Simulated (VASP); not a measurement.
# Au (Fm-3m) in VASP: further runs

Runs on Au. Level: r2SCAN. Tasks: single point.

Everything below comes from runs of VASP 6.6.1. Logs are shortened: lines on timing, memory, paths and dates and some standing lists are left out, and cuts for length are marked.

### 1 The cell of the first run

Symmetry: Fm-3m, No. 225, cubic system. Conventional cell: a = 4.070 Å, b = 4.070 Å, c = 4.070 Å, α = 90.00°, β = 90.00°, γ = 90.00°. Au (site symmetry m-3m) has 12 Au at 2.88 Å within 3.8 Å.

### 2 Single point, r2SCAN

POSCAR

```
Au
1.0
    0.0000000000      2.0350000000      2.0350000000
    2.0350000000      0.0000000000      2.0350000000
    2.0350000000      2.0350000000      0.0000000000
Au
1
Direct
    0.0000000000      0.0000000000      0.0000000000
```

INCAR.step1

```
ALGO = Normal ; EDIFF = 1E-5
ENCUT = 550 ; GGA = PE
GGA_COMPAT = False ; ISMEAR = 0
LASPH = True ; LCHARG = False
LREAL = False ; LWAVE = True
NBANDS = 12 ; NELM = 120
PREC = Accurate ; SIGMA = 0.1
```

INCAR.step2

```
ALGO = Normal ; EDIFF = 1E-6
ENCUT = 550 ; GGA_COMPAT = False
ISIF = 2 ; ISMEAR = 0
ISTART = 1 ; LASPH = True
LCHARG = False ; LMIXTAU = True
LREAL = False ; LWAVE = False
METAGGA = R2SCAN ; NBANDS = 12
NELM = 120 ; PREC = Accurate
SIGMA = 0.1
```

KPOINTS

```
k-points
0
Gamma
  8 8 8
```

Potentials or basis: VASP PAW PBE potentials, release 64 (Au).

Run with:

```console
$ cat potpaw_PBE.64/Au/POTCAR > POTCAR
$ cp INCAR.step1 INCAR
$ mpirun -np 1 vasp_std > vasp.out
$ cp INCAR.step2 INCAR
$ mpirun -np 1 vasp_std > vasp.out
```

OUTCAR:

```text
EDIFF = 1E-6
   ENCUT = 550
   ISIF = 2
   ISMEAR = 0
   ISTART = 1
   LASPH = True
   LREAL = False
   METAGGA = R2SCAN
   NELM = 120
   PREC = Accurate

 ion  position               nearest neighbor table
   1  0.000  0.000  0.000-

  LATTYP: Found a face centered cubic cell.
 ALAT       =     4.0700000000

  Lattice vectors:

 A1 = (   0.0000000000,   2.0350000000,   2.0350000000)
 A2 = (   2.0350000000,   0.0000000000,   2.0350000000)
 A3 = (   2.0350000000,   2.0350000000,   0.0000000000)

Analysis of symmetry for initial positions (statically):
=====================================================================
 Subroutine PRICEL returns:
 Original cell was already a primitive cell.

 Routine SETGRP: Setting up the symmetry group for a
 face centered cubic supercell.

 Subroutine GETGRP returns: Found 48 space group operations
 (whereof 48 operations were pure point group operations)
 out of a pool of 48 trial point group operations.

The static configuration has the point symmetry O_h .

Analysis of symmetry for dynamics (positions and initial velocities):
=====================================================================
 Subroutine PRICEL returns:
 Original cell was already a primitive cell.

 Routine SETGRP: Setting up the symmetry group for a
 face centered cubic supercell.

 Subroutine GETGRP returns: Found 48 space group operations
 (whereof 48 operations were pure point group operations)
 out of a pool of 48 trial point group operations.

The dynamic configuration has the point symmetry O_h .

 Subroutine INISYM returns: Found 48 space group operations
 (whereof 48 operations are pure point group operations),
 and found     1 'primitive' translations

----------------------------------------------------------------------------------------

                                     Primitive cell

  volume of cell :      16.8548

  direct lattice vectors                    reciprocal lattice vectors
     0.000000000  2.035000000  2.035000000    -0.245700246  0.245700246  0.245700246
     2.035000000  0.000000000  2.035000000     0.245700246 -0.245700246  0.245700246
     2.035000000  2.035000000  0.000000000     0.245700246  0.245700246 -0.245700246

  length of vectors
     2.877924599  2.877924599  2.877924599     0.425565309  0.425565309  0.425565309

  position of ions in fractional coordinates (direct lattice)
     0.000000000  0.000000000  0.000000000

  ion indices of the primitive-cell ions
   primitive index   ion index
                 1           1

----------------------------------------------------------------------------------------

 KPOINTS: k-points

Automatic generation of k-mesh.
 Grid dimensions read from file:
 generate k-points for:    8    8    8

 Generating k-lattice:

  Cartesian coordinates                     Fractional coordinates (reciprocal lattice)
    -0.030712531  0.030712531  0.030712531     0.125000000  0.000000000  0.000000000
     0.030712531 -0.030712531  0.030712531     0.000000000  0.125000000  0.000000000
     0.030712531  0.030712531 -0.030712531     0.000000000  0.000000000  0.125000000

  Length of vectors
     0.053195664  0.053195664  0.053195664

  Shift w.r.t. Gamma in fractional coordinates (k-lattice)
     0.000000000  0.000000000  0.000000000

 Subroutine IBZKPT returns following result:
 ===========================================

 Found     29 irreducible k-points:

 Following reciprocal coordinates:
            Coordinates               Weight
  0.000000  0.000000  0.000000      1.000000
  0.125000  0.000000  0.000000      8.000000
  0.250000  0.000000  0.000000      8.000000
  0.375000  0.000000  0.000000      8.000000
  0.500000  0.000000  0.000000      4.000000
  0.125000  0.125000  0.000000      6.000000
[... 16 lines left out ...]
  0.500000  0.250000  0.125000     48.000000
 -0.375000  0.250000  0.125000     24.000000
 [... further k-points ...]
   k-points           NKPTS =     29   k-points in BZ     NKDIM =     29   number of bands    NBANDS=     12
   number of dos      NEDOS =    301   number of ions     NIONS =      1
   total plane-waves  NPLWV =  13824
   dimension x,y,z NGX =    24 NGY =   24 NGZ =   24
   dimension x,y,z NGXF=    48 NGYF=   48 NGZF=   48
   ions per type =               1
   NGX,Y,Z   is equivalent  to a cutoff of  13.86, 13.86, 13.86 a.u.
   NGXF,Y,Z  is equivalent  to a cutoff of  27.73, 27.73, 27.73 a.u.
 SYSTEM =  unknown system
   PREC   = accura    normal or accurate (medium, high low for compatibility)
   ISTART =      1    job   : 0-new  1-cont  2-samecut
   ICHARG =      0    charge: 1-file 2-atom 10-const
   ISPIN  =      1    spin polarized calculation?
   LNONCOLLINEAR =      F non collinear calculations
   LSORBIT =      F    spin-orbit coupling
   LASPH  =      T    aspherical Exc in radial PAW
   ENCUT  =  550.0 eV  40.42 Ry    6.36 a.u.   5.50  5.50  5.50*2*pi/ulx,y,z
   NELM   =    120;   NELMIN=  2; NELMDL=  0     # of ELM steps
   EDIFF  = 0.1E-05   stopping-criterion for ELM
   LREAL  =      F    real-space projection
   EDIFFG = 0.1E-04   stopping-criterion for IOM
   NSW    =      0    number of steps for IOM
   IBRION =     -1    ionic relax: 0-MD 1-quasi-New 2-CG
   NFREE  =      0    steps in history (QN), initial steepest desc. (CG)
   ISIF   =      2    stress and relaxation
   ISYM   =      2    0-nonsym 1-usesym 2-fastsym
   POTIM  = 0.5000    time-step for ionic-motion
   TEBEG  =    0.0;   TEEND  =   0.0 temperature during run
   PSTRESS=    0.0 pullay stress
   NELECT =      11.0000    total number of electrons
   NUPDOWN=      -1.0000    fix difference up-down
   EMIN   =  10.00;   EMAX   =-10.00  energy-range for DOS
   EFERMI =   0.00;   METHOD = LEGACY
   ISMEAR =     0;   SIGMA  =   0.10  broadening in eV -4-tet -1-fermi 0-gaus
   EFERMI_NEDOS =   21; number of points for ismear=-14 and -15
   IALGO  =     38    algorithm
   IMIX   =      4    mixing-type and parameters
     AMIX     =   0.40;   BMIX     =  1.00
     AMIX_MAG =   1.60;   BMIX_MAG =  1.00
  volume/ion in A,a.u.               =      16.85       113.74
  Fermi-wavevector in a.u.,A,eV,Ry     =   1.420032  2.683470 27.436005  2.016489
  Thomas-Fermi vector in A             =   2.540990
   LORBIT       =      0    0 simple, 1 ext, 2 COOP (PROOUT), +10 PAW based schemes
   METAGGA = R2SCAN    functional components
   LHFCALC =     F    Hartree Fock is set to
   AEXX    =    0.0000 exact exchange contribution
   IVDW    =     0    specifies the selected vdW correction
   LEPSILON=     F    determine dielectric tensor
   LRPA    =     F    only Hartree local field effects (RPA)
 non-spin polarized calculation
 Gauss-broadening in eV      SIGMA  =   0.10
  energy-cutoff  :      550.00
  volume of cell :       16.85
 maximum number of plane-waves:       531
 NGX is ok and might be reduce to    24

 number of electron      10.9999999 magnetization

 Free energy of the ion-electron system (eV)
  ---------------------------------------------------
  ext. energy  EPLUGINS =         0.00000000
  ---------------------------------------------------
  free energy    TOTEN  =       -50.53997478 eV

  energy without entropy =      -50.53691361  energy(sigma->0) =      -50.53844419

 E-fermi :   9.4423     XC(G=0): -13.7021

 val. band max:        9.3678232800   @ k =   0.5000   0.2500   0.1250
 cond. band min:       9.6638738833   @ k =   0.5000   0.3750   0.1250
 fundamental gap:      0.2960506033
 Fermi energy:         9.4422709378

 k-point     1 :       0.0000    0.0000    0.0000
  band No.  band energies     occupation
      1      -0.7014      2.00000
      2       4.5075      2.00000
      3       4.5075      2.00000
      4       4.5075      2.00000
      5       6.0733      2.00000
      6       6.0733      2.00000
      7      24.8239      0.00000
      8      28.9820      0.00000
      9      28.9820      0.00000
     10      28.9820      0.00000
     11      34.3012      0.00000
     12      38.8869      0.00000

 k-point     2 :       0.1250    0.0000    0.0000
  band No.  band energies     occupation
      1      -0.1451      2.00000
      2       4.3528      2.00000
      3       4.6800      2.00000
      4       4.6800      2.00000
      5       6.0137      2.00000
      6       6.0137      2.00000
      7      25.2863      0.00000
      8      26.3573      0.00000
      9      29.6184      0.00000
     10      29.6184      0.00000
     11      34.1607      0.00000
     12      36.4825      0.00000

 k-point     3 :       0.2500    0.0000    0.0000
  band No.  band energies     occupation
      1       1.1534      2.00000
      2       4.4151      2.00000
      3       4.7955      2.00000
      4       4.7955      2.00000
      5       6.2559      2.00000
      6       6.2559      2.00000
      7      21.3119      0.00000
      8      25.9653      0.00000
      9      30.4587      0.00000
     10      30.4587      0.00000
     11      32.4097      0.00000
     12      33.6970      0.00000

 k-point     4 :       0.3750    0.0000    0.0000
  band No.  band energies     occupation
      1       1.7948      2.00000
      2       4.5803      2.00000
      3       4.5803      2.00000
      4       6.2658      2.00000
      5       6.9698      2.00000
      6       6.9698      2.00000
      7      16.1607      0.00000
      8      24.8451      0.00000
      9      28.5965      0.00000
     10      28.5965      0.00000
     11      34.6993      0.00000
     12      34.6993      0.00000

 k-point     5 :       0.5000    0.0000    0.0000
  band No.  band energies     occupation
      1       1.8118      2.00000
      2       4.4594      2.00000
      3       4.4594      2.00000
      4       7.3483      2.00000
      5       7.3483      2.00000
      6       8.6580      2.00000
      7      12.7560      0.00000
      8      24.3090      0.00000
      9      27.5326      0.00000
     10      27.5326      0.00000
     11      35.6217      0.00000
     12      35.6217      0.00000
[... 228 lines left out ...]
      1       2.0687      2.00000
      2       2.3548      2.00000
      3       7.2868      2.00000
      4       7.6960      2.00000
      5       7.6960      2.00000
      6      10.6702      0.00000
      7      15.6204      0.00000
      8      20.0743      0.00000
      9      20.0744      0.00000
     10      27.7100      0.00000
     11      30.2709      0.00000
     12      38.3854      0.00000

 k-point    22 :       0.3750    0.2500    0.1250
  band No.  band energies     occupation
      1       2.3144      2.00000
      2       3.5595      2.00000
      3       4.5489      2.00000
      4       5.8016      2.00000
      5       5.8955      2.00000
      6       7.4623      2.00000
      7      21.4687      0.00000
      8      23.2439      0.00000
      9      26.6027      0.00000
     10      29.4509      0.00000
     11      31.4761      0.00000
     12      34.8276      0.00000

 k-point    23 :       0.5000    0.2500    0.1250
  band No.  band energies     occupation
      1       2.8924      2.00000
      2       4.0192      2.00000
      3       4.2481      2.00000
      4       5.5952      2.00000
      5       6.8401      2.00000
      6       9.3678      1.70759
      7      16.9377      0.00000
      8      22.0849      0.00000
      9      24.6188      0.00000
     10      28.9949      0.00000
     11      33.1002      0.00000
     12      36.9456      0.00000

 k-point    24 :      -0.3750    0.2500    0.1250
  band No.  band energies     occupation
      1       2.8683      2.00000
      2       3.8204      2.00000
      3       5.0163      2.00000
      4       5.3726      2.00000
      5       7.2073      2.00000
      6      12.3557      0.00000
      7      12.7641      0.00000
      8      22.3360      0.00000
      9      23.3679      0.00000
     10      28.1327      0.00000
     11      34.5537      0.00000
     12      37.7190      0.00000

 [... further k-points ...]

------------------------ aborting loop because EDIFF is reached ----------------------------------------

  FORCE on cell =-STRESS in cart. coord.  units (eV):
  Direction    XX          YY          ZZ          XY          YZ          ZX
  --------------------------------------------------------------------------------------
  -------------------------------------------------------------------------------------
  Total        0.8698742      0.8698742      0.8698742      0.0000000      0.0000000     -0.0000000
  in kB       82.6882526     82.6882526     82.6882526      0.0000000      0.0000000     -0.0000000
  external PRESSURE =      82.6882526 kB  Pullay stress =       0.0000000 kB

 VOLUME and BASIS-vectors are now :
 -----------------------------------------------------------------------------
  energy-cutoff  :      550.00
  volume of cell :       16.85
      direct lattice vectors                 reciprocal lattice vectors
     0.000000000  2.035000000  2.035000000    -0.245700246  0.245700246  0.245700246
     2.035000000  0.000000000  2.035000000     0.245700246 -0.245700246  0.245700246
     2.035000000  2.035000000  0.000000000     0.245700246  0.245700246 -0.245700246

 POSITION                                       TOTAL-FORCE (eV/Angst)
 -----------------------------------------------------------------------------------
      0.00000      0.00000      0.00000         0.000000      0.000000     -0.000000
 -----------------------------------------------------------------------------------
    total drift:                                0.000000      0.000000     -0.000000

  FREE ENERGIE OF THE ION-ELECTRON SYSTEM (eV)
  ---------------------------------------------------
  free  energy   TOTEN  =       -50.5399747780 eV

  energy  without entropy=      -50.5369136118  energy(sigma->0) =      -50.53844419
```

It took 22 s on 1 thread of Intel Xeon (Emerald Rapids), shared host; peak memory 0.15 GiB.

What came out:

| Item | Value |
| --- | --- |
| Free energy | -50.5400 eV |
| Pressure | 8.3 GPa |
| Band gap on the k mesh | zero (an odd number of electrons rules out a gap without spin polarisation) |

Levels at points of the mesh, in eV from the Fermi level:
```tsv
k point	band 2	band 3	band 4	band 5	band 6	band 7	band 8	band 9	band 10	band 11
(0.00, 0.00, 0.00)	-4.93	-4.93	-4.93	-3.37	-3.37	15.38	19.54	19.54	19.54	24.86
(0.50, 0.00, 0.00)	-4.98	-4.98	-2.09	-2.09	-0.78	3.31	14.87	18.09	18.09	26.18
(0.50, 0.50, 0.00)	-7.09	-2.16	-1.75	-1.75	1.23	6.18	10.63	10.63	18.27	20.83
```

Caveat: the cell stands under pressure; the PAW data sets were made with another functional, which shifts forces and pressure a little; spin-orbit coupling is left out, which moves the levels of the heavy elements.

### 3 Single point, r2SCAN (18.59 Å³/atom)

This run uses another cell than the first one, of 18.59 Å³/atom.

POSCAR

```
Au
1.0
    0.0000000000      2.1025855637      2.1025855637
    2.1025855637      0.0000000000      2.1025855637
    2.1025855637      2.1025855637      0.0000000000
Au
1
Direct
    0.0000000000      0.0000000000      0.0000000000
```

INCAR.step1

```
ALGO     = Normal         # electronic algorithm
EDIFF    = 1E-5           # SCF threshold, eV
ENCUT    = 550            # plane-wave cutoff, eV
GGA      = PE             # functional
GGA_COMPAT= False        
ISMEAR   = 0              # smearing method
LASPH    = True           # aspherical terms in the spheres
LCHARG   = False          # write CHGCAR
LREAL    = False          # projectors in reciprocal space
LWAVE    = True           # write WAVECAR
NBANDS   = 12             # bands
NELM     = 120            # most SCF steps
PREC     = Accurate       # precision mode
SIGMA    = 0.1            # smearing width, eV
```

INCAR.step2

```
ALGO     = Normal         # electronic algorithm
EDIFF    = 1E-6           # SCF threshold, eV
ENCUT    = 550            # plane-wave cutoff, eV
GGA_COMPAT= False        
ISIF     = 2              # what is computed and relaxed
ISMEAR   = 0              # smearing method
ISTART   = 1            
LASPH    = True           # aspherical terms in the spheres
LCHARG   = False          # write CHGCAR
LMIXTAU  = True         
LREAL    = False          # projectors in reciprocal space
LWAVE    = False          # write WAVECAR
METAGGA  = R2SCAN         # meta-GGA
NBANDS   = 12             # bands
NELM     = 120            # most SCF steps
PREC     = Accurate       # precision mode
SIGMA    = 0.1            # smearing width, eV
```

KPOINTS

```
k-points
0
Gamma
  18 18 18
```

Potentials or basis: VASP PAW PBE potentials, release 64 (Au).

Run with:

```console
$ cat potpaw_PBE.64/Au/POTCAR > POTCAR
$ cp INCAR.step1 INCAR
$ mpirun -np 1 vasp_std > vasp.out
$ cp INCAR.step2 INCAR
$ mpirun -np 1 vasp_std > vasp.out
```

Run time: 2.8 min. Hardware: 1 thread of Intel Xeon 8481C, shared host; peak memory 0.18 GiB.

It converged, with:

- Free energy: -50.5716 eV
- Pressure: -7.4 GPa
- Band gap on the k mesh: zero (an odd number of electrons rules out a gap without spin polarisation)

Levels at points of the mesh, in eV from the Fermi level:
| k point | band 3 | band 4 | band 5 | band 6 | band 7 | band 8 | band 9 | band 10 |
| --- | --- | --- | --- | --- | --- | --- | --- | --- |
| (0.00, 0.00, 0.00) | -4.44 | -4.44 | -3.13 | -3.13 | 15.45 | 19.00 | 19.00 | 19.00 |
| (0.50, 0.00, 0.00) | -4.48 | -2.06 | -2.06 | -0.34 | 2.76 | 14.90 | 17.26 | 17.26 |
| (0.50, 0.50, 0.00) | -2.12 | -1.77 | -1.77 | 1.49 | 5.35 | 10.30 | 10.30 | 17.13 |

Caveat: the cell stands under tension; the PAW data sets were made with another functional, which shifts forces and pressure a little; spin-orbit coupling is left out, which moves the levels of the heavy elements.

The gap in the log of VASP goes by the Fermi energy; the results here count the filled bands.